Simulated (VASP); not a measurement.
# KPd2Se2I (P3m1) in VASP: notebook, part 2 of 2

VASP 6.6.1.

**3. Single point, PBE**

Input file INCAR:

```
SYSTEM = KPd2Se2I
ALGO = Normal ; EDIFF = 1E-6
ENCUT = 500 ; GGA = PE
GGA_COMPAT = .False. ; ISIF = 2
ISMEAR = 0 ; LASPH = .True.
LCHARG = .True. ; LELF = .True.
LREAL = .False. ; LVHAR = .True.
LWAVE = .False. ; NBANDS = 33
NELM = 120 ; PREC = Accurate
SIGMA = 0.15
```

Input file KPOINTS:

```
k-points
0
Gamma
  3 3 1
  0 0 0
```

Input file POSCAR:

```
KPd2Se2I
1.0
    4.1902160295      0.0000000028      0.0000000000
   -2.0951080172      3.6288335275      0.0000000000
    0.0000000000      0.0000000000     10.4383826191
K Pd Se I
1 2 2 1
Direct
    0.0000000000      0.0000000000      0.0356737408
    0.3333333333      0.6666666667      0.3262676246
    0.0000000000      0.0000000000      0.4725673223
    0.6666666667      0.3333333333      0.2799214055
    0.3333333333      0.6666666667      0.5675212829
    0.6666666667      0.3333333333      0.8180475939
```

Potentials or basis: VASP PAW PBE potentials, release 64 (K_sv, Pd, Se, I).

Started as:

```sh
cat potpaw_PBE.64/K_sv/POTCAR potpaw_PBE.64/Pd/POTCAR potpaw_PBE.64/Se/POTCAR potpaw_PBE.64/I/POTCAR > POTCAR
mpirun -np 1 vasp_std > vasp.out
```

OUTCAR:

```text
SYSTEM = KPd2Se2I
   EDIFF = 1E-6
   ENCUT = 500
   GGA = PE
   ISIF = 2
   ISMEAR = 0
   LASPH = .True.
   LREAL = .False.
   NELM = 120
   PREC = Accurate

 ion  position               nearest neighbor table
   1  0.000  0.000  0.036-   6 3.32   6 3.32   6 3.32
   2  0.333  0.667  0.326-   4 2.47   4 2.47   4 2.47   5 2.52   3 2.86   3 2.86   3 2.86
   3  0.000  0.000  0.473-   5 2.61   5 2.61   5 2.61   2 2.86   2 2.86   2 2.86
   4  0.667  0.333  0.280-   2 2.47   2 2.47   2 2.47
   5  0.333  0.667  0.568-   2 2.52   3 2.61   3 2.61   3 2.61
   6  0.667  0.333  0.818-   1 3.32   1 3.32   1 3.32

  LATTYP: Found a hexagonal cell.
 ALAT       =     4.1902160295
 C/A-ratio  =     2.4911323296

  Lattice vectors:

 A1 = (   4.1902160295,   0.0000000028,   0.0000000000)
 A2 = (  -2.0951080172,   3.6288335275,   0.0000000000)
 A3 = (   0.0000000000,   0.0000000000,  10.4383826191)

Analysis of symmetry for initial positions (statically):
=====================================================================
 Subroutine PRICEL returns:
 Original cell was already a primitive cell.

 Routine SETGRP: Setting up the symmetry group for a
 hexagonal supercell.

 Subroutine GETGRP returns: Found  6 space group operations
 (whereof  6 operations were pure point group operations)
 out of a pool of 24 trial point group operations.

The static configuration has the point symmetry C_3v.

Analysis of symmetry for dynamics (positions and initial velocities):
=====================================================================
 Subroutine PRICEL returns:
 Original cell was already a primitive cell.

 Routine SETGRP: Setting up the symmetry group for a
 hexagonal supercell.

 Subroutine GETGRP returns: Found  6 space group operations
 (whereof  6 operations were pure point group operations)
 out of a pool of 24 trial point group operations.

The dynamic configuration has the point symmetry C_3v.

 Subroutine INISYM returns: Found  6 space group operations
 (whereof  6 operations are pure point group operations),
 and found     1 'primitive' translations

----------------------------------------------------------------------------------------

                                     Primitive cell

  volume of cell :     158.7218

  direct lattice vectors                    reciprocal lattice vectors
     4.190216030  0.000000003  0.000000000     0.238651180  0.137785323  0.000000000
    -2.095108017  3.628833527  0.000000000    -0.000000000  0.275570646  0.000000000
     0.000000000  0.000000000 10.438382619     0.000000000  0.000000000  0.095800282

  length of vectors
     4.190216030  4.190216030 10.438382619     0.275570646  0.275570646  0.095800282

  position of ions in fractional coordinates (direct lattice)
     0.000000000  0.000000000  0.035673741
     0.333333333  0.666666667  0.326267625
     0.000000000  0.000000000  0.472567322
     0.666666667  0.333333333  0.279921405
     0.333333333  0.666666667  0.567521283
     0.666666667  0.333333333  0.818047594

  ion indices of the primitive-cell ions
   primitive index   ion index
                 1           1
                 2           2
                 3           3
                 4           4
                 5           5
                 6           6

----------------------------------------------------------------------------------------

 KPOINTS: k-points

Automatic generation of k-mesh.
 Grid dimensions read from file:
 generate k-points for:    3    3    1

 Generating k-lattice:

  Cartesian coordinates                     Fractional coordinates (reciprocal lattice)
     0.079550393  0.045928441  0.000000000     0.333333333  0.000000000  0.000000000
    -0.000000000  0.091856882  0.000000000     0.000000000  0.333333333  0.000000000
     0.000000000  0.000000000  0.095800282     0.000000000  0.000000000  1.000000000

  Length of vectors
     0.091856882  0.091856882  0.095800282

  Shift w.r.t. Gamma in fractional coordinates (k-lattice)
     0.000000000  0.000000000  0.000000000

 Subroutine IBZKPT returns following result:
 ===========================================

 Found      3 irreducible k-points:

 Following reciprocal coordinates:
            Coordinates               Weight
  0.000000  0.000000  0.000000      1.000000
  0.333333  0.000000  0.000000      6.000000
  0.333333  0.333333  0.000000      2.000000
   k-points           NKPTS =      3   k-points in BZ     NKDIM =      3   number of bands    NBANDS=     33
   number of dos      NEDOS =    301   number of ions     NIONS =      6
   total plane-waves  NPLWV =  81920
   dimension x,y,z NGX =    32 NGY =   32 NGZ =   80
   dimension x,y,z NGXF=    64 NGYF=   64 NGZF=  160
   ions per type =               1   2   2   1
   NGX,Y,Z   is equivalent  to a cutoff of  12.70, 12.70, 12.74 a.u.
   NGXF,Y,Z  is equivalent  to a cutoff of  25.39, 25.39, 25.48 a.u.
 SYSTEM =  KPd2Se2I
   PREC   = accura    normal or accurate (medium, high low for compatibility)
   ISTART =      0    job   : 0-new  1-cont  2-samecut
   ICHARG =      2    charge: 1-file 2-atom 10-const
   ISPIN  =      1    spin polarized calculation?
   LNONCOLLINEAR =      F non collinear calculations
   LSORBIT =      F    spin-orbit coupling
   LASPH  =      T    aspherical Exc in radial PAW
   ENCUT  =  500.0 eV  36.75 Ry    6.06 a.u.   7.64  7.64 19.03*2*pi/ulx,y,z
   NELM   =    120;   NELMIN=  2; NELMDL= -5     # of ELM steps
   EDIFF  = 0.1E-05   stopping-criterion for ELM
   LREAL  =      F    real-space projection
   EDIFFG = 0.1E-04   stopping-criterion for IOM
   NSW    =      0    number of steps for IOM
   IBRION =     -1    ionic relax: 0-MD 1-quasi-New 2-CG
   NFREE  =      0    steps in history (QN), initial steepest desc. (CG)
   ISIF   =      2    stress and relaxation
   ISYM   =      2    0-nonsym 1-usesym 2-fastsym
   POTIM  = 0.5000    time-step for ionic-motion
   TEBEG  =    0.0;   TEEND  =   0.0 temperature during run
   PSTRESS=    0.0 pullay stress
   NELECT =      48.0000    total number of electrons
   NUPDOWN=      -1.0000    fix difference up-down
   EMIN   =  10.00;   EMAX   =-10.00  energy-range for DOS
   EFERMI =   0.00;   METHOD = LEGACY
   ISMEAR =     0;   SIGMA  =   0.15  broadening in eV -4-tet -1-fermi 0-gaus
   EFERMI_NEDOS =   21; number of points for ismear=-14 and -15
   IALGO  =     38    algorithm
   IMIX   =      4    mixing-type and parameters
     AMIX     =   0.40;   BMIX     =  1.00
     AMIX_MAG =   1.60;   BMIX_MAG =  1.00
  volume/ion in A,a.u.               =      26.45       178.52
  Fermi-wavevector in a.u.,A,eV,Ry     =   1.098862  2.076547 16.428993  1.207497
  Thomas-Fermi vector in A             =   2.235246
   LORBIT       =      0    0 simple, 1 ext, 2 COOP (PROOUT), +10 PAW based schemes
   GGA     = PE    functional components
   LHFCALC =     F    Hartree Fock is set to
   AEXX    =    0.0000 exact exchange contribution
   IVDW    =     0    specifies the selected vdW correction
   LEPSILON=     F    determine dielectric tensor
   LRPA    =     F    only Hartree local field effects (RPA)
 non-spin polarized calculation
 Gauss-broadening in eV      SIGMA  =   0.15
  energy-cutoff  :      500.00
  volume of cell :      158.72
 maximum number of plane-waves:      4065
 NGX is ok and might be reduce to    30

 number of electron      47.9999996 magnetization

 Free energy of the ion-electron system (eV)
  ---------------------------------------------------
  ext. energy  EPLUGINS =         0.00000000
  ---------------------------------------------------
  free energy    TOTEN  =       -22.72933475 eV

  energy without entropy =      -22.70348820  energy(sigma->0) =      -22.71641148

 E-fermi :   3.8176     XC(G=0):  -9.2703

 val. band max:        3.5012476674   @ k =   0.0000   0.0000   0.0000
 cond. band min:       3.8461681250   @ k =   0.3333   0.3333   0.0000
 fundamental gap:      0.3449204576
 Fermi energy:         3.8175821544

 k-point     1 :       0.0000    0.0000    0.0000
  band No.  band energies     occupation
      1     -26.3194      2.00000
      2     -10.3403      2.00000
      3      -9.8756      2.00000
      4      -9.7871      2.00000
      5      -9.7871      2.00000
      6      -9.4625      2.00000
[... 25 lines left out ...]
     32       9.6250      0.00000
     33      10.1289      0.00000

 k-point     2 :       0.3333    0.0000    0.0000
  band No.  band energies     occupation
      1     -26.3093      2.00000
      2     -10.0743      2.00000
      3      -9.9105      2.00000
      4      -9.8185      2.00000
      5      -9.6573      2.00000
      6      -9.3913      2.00000
[... 25 lines left out ...]
     32      10.2636      0.00000
     33      10.8126      0.00000

 k-point     3 :       0.3333    0.3333    0.0000
  band No.  band energies     occupation
      1     -26.3043      2.00000
      2     -10.0339      2.00000
      3      -9.9077      2.00000
      4      -9.7883      2.00000
      5      -9.5795      2.00000
      6      -9.3224      2.00000
[... 25 lines left out ...]
     32      10.1695      0.00000
     33      10.6505      0.00000

------------------------ aborting loop because EDIFF is reached ----------------------------------------

  FORCE on cell =-STRESS in cart. coord.  units (eV):
  Direction    XX          YY          ZZ          XY          YZ          ZX
  --------------------------------------------------------------------------------------
  -------------------------------------------------------------------------------------
  Total        0.1446032      0.1446032     -0.0059790     -0.0000000      0.0000000     -0.0000000
  in kB        1.4596608      1.4596608     -0.0603530     -0.0000000      0.0000000     -0.0000000
  external PRESSURE =       0.9529895 kB  Pullay stress =       0.0000000 kB

 VOLUME and BASIS-vectors are now :
 -----------------------------------------------------------------------------
  energy-cutoff  :      500.00
  volume of cell :      158.72
      direct lattice vectors                 reciprocal lattice vectors
     4.190216030  0.000000003  0.000000000     0.238651180  0.137785323  0.000000000
    -2.095108017  3.628833527  0.000000000    -0.000000000  0.275570646  0.000000000
     0.000000000  0.000000000 10.438382619     0.000000000  0.000000000  0.095800282

 POSITION                                       TOTAL-FORCE (eV/Angst)
 -----------------------------------------------------------------------------------
      0.00000      0.00000      0.37238         0.000000     -0.000000      0.031806
     -0.00000      2.41922      3.40571         0.000000     -0.000000      0.023924
      0.00000      0.00000      4.93284         0.000000      0.000000     -0.069369
      2.09511      1.20961      2.92193        -0.000000      0.000000     -0.046645
     -0.00000      2.41922      5.92400        -0.000000      0.000000      0.044822
      2.09511      1.20961      8.53909         0.000000     -0.000000      0.015462
 -----------------------------------------------------------------------------------
    total drift:                               -0.000000     -0.000000     -0.001558

  FREE ENERGIE OF THE ION-ELECTRON SYSTEM (eV)
  ---------------------------------------------------
  free  energy   TOTEN  =       -22.7293347533 eV

  energy  without entropy=      -22.7034882036  energy(sigma->0) =      -22.71641148
```

Run time: 21 s. Hardware: 1 thread of Intel Xeon 8481C, shared host; peak memory 0.27 GiB.

What came out:

| Quantity | Value |
| --- | --- |
| Free energy | -22.7293 eV |
| Pressure | 0.1 GPa |
| Largest force | 0.069 eV/Å |
| Band gap on the k mesh | zero (bands 24 and 25 overlap by 0.99 eV) |

Forces in eV/Å, atoms in the order of the input:
```
K    0.000  0.000  0.032
Pd   0.000  0.000  0.024
Pd   0.000  0.000 -0.069
Se   0.000  0.000 -0.047
Se   0.000  0.000  0.045
I    0.000  0.000  0.015
```

Stress tensor (GPa, compression positive):
```
 0.15  0.00  0.00
 0.00  0.15  0.00
 0.00  0.00 -0.01
```

Levels at points of the mesh, in eV from the Fermi level:
```tsv
k point	band 20	band 21	band 22	band 23	band 24	band 25	band 26	band 27	band 28	band 29
(0.00, 0.00, 0.00)	-0.32	-0.32	0.09	0.65	0.65	0.91	0.91	1.66	3.16	4.41
```

Caveat: the k points lie up to 0.60 Å⁻¹ apart, too coarse for converged energies and pressures of a metal; spin-orbit coupling is left out, which moves the levels of the heavy elements.

The gap in the log of VASP goes by the Fermi energy; the results here count the filled bands.